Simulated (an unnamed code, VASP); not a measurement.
## Two plane-wave programs on TaF

File INCAR:

```
SYSTEM = TaF
ALGO = Normal
EDIFF = 1E-6
EDIFFG = -0.01
ENCUT = 600
GGA = PE
IBRION = 2
ISIF = 3
ISMEAR = 0
LASPH = .True.
LCHARG = .False.
LREAL = .False.
LWAVE = .False.
NELM = 80
NSW = 100
PREC = Accurate
SIGMA = 0.1
```

File KPOINTS:

```
k-points
0
Gamma
  14 14 6
  0 0 0
```

File POSCAR:

```
TaF
1.0
    2.4433739086     -1.5330187497      0.0000000000
    2.4433739086      1.5330187497      0.0000000000
   -1.6429701631      0.0000000000      8.1614526403
Ta F
2 2
Direct
    0.8269974417      0.8269974417      0.1455191595
    0.1730025583      0.1730025583      0.8544808405
    0.2283017826      0.2283017826      0.3227137098
    0.7716982174      0.7716982174      0.6772862902
```

Input for the unnamed code:

```yaml
crystal:
  lattice:
    - [2.4433739086, -1.5330187497, 0.0]
    - [2.4433739086, 1.5330187497, 0.0]
    - [-1.6429701631, 0.0, 8.1614526403]
  atoms:
    - { symbol: Ta, position: [0.8269974417, 0.8269974417, 0.1455191595] }
    - { symbol: Ta, position: [0.1730025583, 0.1730025583, 0.8544808405] }
    - { symbol: F, position: [0.2283017826, 0.2283017826, 0.3227137098] }
    - { symbol: F, position: [0.7716982174, 0.7716982174, 0.6772862902] }
basis:
  ecutwfc: 420
kpoints:
  mp_grid: { grid: [14, 14, 6] }
hamiltonian:
  xc: pbe
scf:
  occupations: { method: gaussian, width: 0.1 }
output:
  forces: true
  stress: true
  eigenvalues: true
  write_density: true
  write_potential: true
  elf: true
  volumetric_format: npy
relax:
  adjacent_minimum: "off"
  f_tol: 0.01
  max_steps: 80
  cell: { stress_tol: 0.05 }
```

Change from the starting cell: species swapped into the ZrBr type (C2/m, No. 12).

Alike in both runs: task relaxation of cell and atoms; functional PBE; k mesh 14 × 14 × 6; occupations gaussian, width 0.1 eV; no spin polarisation.

```csv
,VASP,unnamed code
version,VASP 6.6.1,unnamed code
potentials or method,"VASP PAW PBE potentials, release 64 (Ta_pv, F)","scalar-relativistic, plane waves, PAW"
plane-wave cutoff (eV),600,420
valence electrons in the cell,36,40
```

|  | VASP | unnamed code | unnamed code less VASP |
| --- | --- | --- | --- |
| gap on the k mesh at the Fermi level, each at its own relaxed structure (eV) | none | none | - |
| relaxed volume (Å³/atom) | 15.31 | 15.91 | +0.597 |
| relaxed length of the cell vector where the two differ most in proportion (Å) | 8.342 | 8.647 | +0.3048 |

A gap of «none» marks a metal or a gap that the smearing closes. VASP's potentials hold 36 valence electrons a cell and the unnamed code's 40, so a difference there can come from the potentials and not from the codes.

Neither program's run includes spin-orbit coupling.

Time and hardware:

|  | unnamed code | VASP |
| --- | --- | --- |
| wall time | 6.9 min | not given |
| run on | 1 thread | 1 core |
| processor | Arm Neoverse V2 | Intel Xeon Platinum 8488C (Sapphire Rapids) |
| launch command | `dft run input.yaml --threads 1 --pin off --max-ram 2560MiB --backend cpu --events-out ev --progress --plain --runs-dir out` | `mpirun -np 1 vasp_std > vasp.out` |

Each run was timed once on a shared host, so it is rough. The unnamed code's time covers its whole relaxation, of 15 steps. The unnamed code was a development build.
